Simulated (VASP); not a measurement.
Here is a VASP 6.6.1 calculation.

Contents of INCAR:

```
PREC     = Accurate       # precision mode
ENCUT    = 500            # plane-wave cutoff, eV
EDIFF    = 1E-7           # SCF threshold, eV
ISMEAR   = 0              # smearing method
SIGMA    = 0.1            # smearing width, eV
LREAL    = False          # projectors in reciprocal space
LASPH    = True           # aspherical terms in the spheres
NELM     = 120            # most SCF steps
ALGO     = Normal         # electronic algorithm
ISIF     = 3              # what is computed and relaxed
LWAVE    = False          # write WAVECAR
LCHARG   = False          # write CHGCAR
GGA      = PE             # functional
IBRION   = 2              # ionic algorithm
NSW      = 90             # ionic steps
EDIFFG   = -0.04          # ionic threshold
GGA_COMPAT= False        
NELMIN   = 4
```

Contents of KPOINTS:

```
Automatic mesh
0
Gamma
  6 6 6
```

POSCAR

```
NaAu
1.0
    2.0451821000      1.1807864400      2.9506544700
   -2.0451821000      1.1807864400      2.9506544700
    0.0000000000     -2.3615728800      2.9506544700
Na Au
1 1
Direct
    0.5000000000      0.5000000000      0.5000000000
    0.0000000000      0.0000000000      0.0000000000
```

Potentials or basis: VASP PAW PBE potentials, release 64 (Na_pv, Au).

Run with:

```console
$ cat potpaw_PBE.64/Na_pv/POTCAR potpaw_PBE.64/Au/POTCAR > POTCAR
$ mpirun -np 1 vasp_std > vasp.out
```

Question: Predict the space group after relaxing (to 0.1 Å).

Answer: R-3m (No. 166).

Question: What does it give for the relaxed volume?

Answer: 26.98 Å³/atom.

Question: Estimate the band gap on the k mesh.

Answer: 0.75 eV (least direct gap 1.47 eV).

Final structure:
```yaml
crystal:
  lattice:
    - [2.22295, 1.28342, 3.15183]
    - [-2.22295, 1.28342, 3.15183]
    - [0.00000, -2.56684, 3.15183]
  atoms:
    - { symbol: Na, position: [0.50000, 0.50000, 0.50000] }
    - { symbol: Au, position: [0.00000, 0.00000, 0.00000] }
```

Caveat: the volume moved by over 15 % at a fixed basis, so the end points are rough; spin-orbit coupling is left out, which moves the levels of the heavy elements. A k mesh can miss the band edges.

The PBE cell relaxation behind this (2 atoms in its input) took 28 s on one MPI rank of Intel Xeon 8481C. The host was shared with other jobs.
